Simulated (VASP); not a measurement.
Write the native input for VASP 6.6.1 that does the following.

* Task: single point
* Functional: LDA
* Potentials or basis: VASP PAW LDA potentials, release 64 (W_sv)
* Cutoff: 500 eV
* k mesh: 14 × 14 × 14
* Occupations: fermi-dirac, width 0.05 eV
* Spin: no spin polarisation
* Dipole correction: no
* Further INCAR settings: ALGO = Normal; EDIFF = 1e-06; NBANDS = 13

The structure of W lies in POSCAR:

```
W
1.0
    0.0000000000      1.9894000000      2.0300000000
    1.9894000000      0.0000000000      2.0300000000
    1.9894000000      1.9894000000      0.0000000000
W
1
Direct
    0.0000000000      0.0000000000      0.0000000000
```

This cell differs from its parent crystal: equal xx and yy strain of -2 %.

The input as run:

INCAR

```
ALGO     = Normal         # electronic algorithm
EDIFF    = 1E-6           # SCF threshold, eV
ENCUT    = 500            # plane-wave cutoff, eV
GGA      = CA             # functional
GGA_COMPAT= False        
ISIF     = 2              # what is computed and relaxed
ISMEAR   = -1             # smearing method
LASPH    = True           # aspherical terms in the spheres
LCHARG   = False          # write CHGCAR
LREAL    = False          # projectors in reciprocal space
LWAVE    = False          # write WAVECAR
NBANDS   = 13             # bands
NELM     = 120            # most SCF steps
PREC     = Accurate       # precision mode
SIGMA    = 0.05           # smearing width, eV
```

KPOINTS

```
k-points
0
Gamma
  14 14 14
```

Potentials or basis: VASP PAW LDA potentials, release 64 (W_sv).

Run with:

```bash
$ cat potpaw_LDA.64/W_sv/POTCAR > POTCAR
$ mpirun -np 1 vasp_std > vasp.out
```

It gave:

```
Pressure               : -5.6 GPa
Band gap on the k mesh : zero (bands 7 and 8 overlap by 3.97 eV)
```

Caveat: the cell differs from its parent crystal (equal xx and yy strain of -2 %); the stress differs along the axes, from -7 to -2 GPa; spin-orbit coupling is left out, which moves the levels of the heavy elements.

Wall time 21 s on 1 thread of Intel Xeon 8481C, with other jobs on the host, peak memory 0.17 GiB.
